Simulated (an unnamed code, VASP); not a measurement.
# One calculation of RuPt2, two programs

```
Ru Pt
1.0
     4.64481    0.00000    0.00000
    -2.32240    4.02252    0.00000
     0.00000    0.00000    2.60922
Ru Pt
1 2
Direct
  0.00000 0.00000 0.00000
  0.33333 0.66667 0.00000
  0.66667 0.33333 0.00000
```

Alike in both runs: functional PBE; k mesh 12 × 12 × 18; occupations gaussian, width 0.1 eV; no spin polarisation.

The unnamed code relaxed the structure, and its values are those at the end. VASP's run is a single point on that final structure, the one shown.

|  | VASP | unnamed code |
| --- | --- | --- |
| version | VASP 6.6.1 | unnamed code |
| potentials or method | VASP PAW PBE potentials, release 64 (Ru_pv, Pt) | scalar-relativistic, plane waves, PAW |
| plane-wave cutoff (eV) | 520 | 420 |
| valence electrons in the cell | 34 | 52 |

The unnamed code gave:

| Item | Value |
| --- | --- |
| gap on the k mesh at the Fermi level (eV) | none |
| pressure (GPa) | 0.0 |

Question: Which values does VASP return?

Answer: gap on the k mesh at the Fermi level (eV): none; pressure (GPa): -0.4.

A gap of «none» marks a metal or a gap that the smearing closes. With one functional, cell and mesh, what is left measures potentials, basis and numerics. VASP's potentials hold 34 valence electrons a cell and the unnamed code's 52, so a difference there can come from the potentials and not from the codes.

Spin-orbit coupling is off throughout.

How long it took:

- unnamed code: 41 s of wall time on 1 thread of an Intel Xeon 6975P-C (Granite Rapids), started by `dft run input.yaml --threads 1 --pin off --max-ram 2560MiB --backend cpu --events-out ev --progress --plain --runs-dir out`.

Each run was timed once on a shared host, so it is rough. The unnamed code's time covers its whole relaxation, of 6 steps. The unnamed code was a development build. These times show the scale of the cost.
